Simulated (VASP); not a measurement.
Here is a VASP 6.6.1 calculation.

The input POSCAR:

```
Hf
1.0
    3.1925545807      0.0000000000      0.0000000000
   -1.5962772903      2.7648333698      0.0000000000
    0.0000000000      0.0000000000      5.0813085874
Hf
2
Direct
    0.3333333333      0.6666666667      0.2500000000
    0.6666666667      0.3333333333      0.7500000000
```

File INCAR.step1:

```
  PREC = Accurate
  ENCUT = 600
  ISMEAR = 0
  SIGMA = 0.1
  LREAL = F
  LASPH = T
  NELM = 80
  GGA = PE
  ALGO = Normal
  EDIFF = 1E-4
  LWAVE = T
  LCHARG = F
```

The input INCAR.step2:

```
  PREC = Accurate
  ENCUT = 600
  EDIFF = 1E-6
  ISMEAR = 0
  SIGMA = 0.1
  LREAL = F
  LASPH = T
  NELM = 80
  ALGO = Normal
  ISIF = 3
  LWAVE = F
  LCHARG = F
  METAGGA = R2SCAN
  LMIXTAU = T
  IBRION = 2
  NSW = 80
  EDIFFG = -0.01
  ISTART = 1
```

Contents of KPOINTS:

```
Automatic mesh
0
Gamma
  18 18 8
```

Potentials or basis: VASP PAW PBE potentials, release 64 (Hf_pv).

Command:

```console
$ cat potpaw_PBE.64/Hf_pv/POTCAR > POTCAR
$ cp INCAR.step1 INCAR
$ mpirun -np 1 vasp_std > vasp.out
$ cp INCAR.step2 INCAR
$ mpirun -np 1 vasp_std > vasp.out
```

Task: Predict the band gap on the k mesh.

Result: Zero (bands 10 and 11 overlap by 1.81 eV).

Task: Predict the space group after relaxing (to 0.1 Å).

Result: P6_3/mmc (No. 194).

The path:
```csv
step,energy change (eV),largest force (eV/Å),pressure (GPa),volume (Å³)
1,0.0000,0.0000,-0.98,44.85
2,-0.0007,0.0000,1.28,43.96
3,-0.0022,0.0000,0.23,44.37
4,-0.0026,0.0000,-0.01,44.46
```

Caveat: the PAW data sets were made with another functional, which shifts forces and pressure a little; spin-orbit coupling is left out, which moves the levels of the heavy elements.

The r2SCAN cell relaxation behind this (2 atoms in its input) took 43 min on one MPI rank of AMD EPYC 7R13. The host was shared with other jobs, which can slow a run.
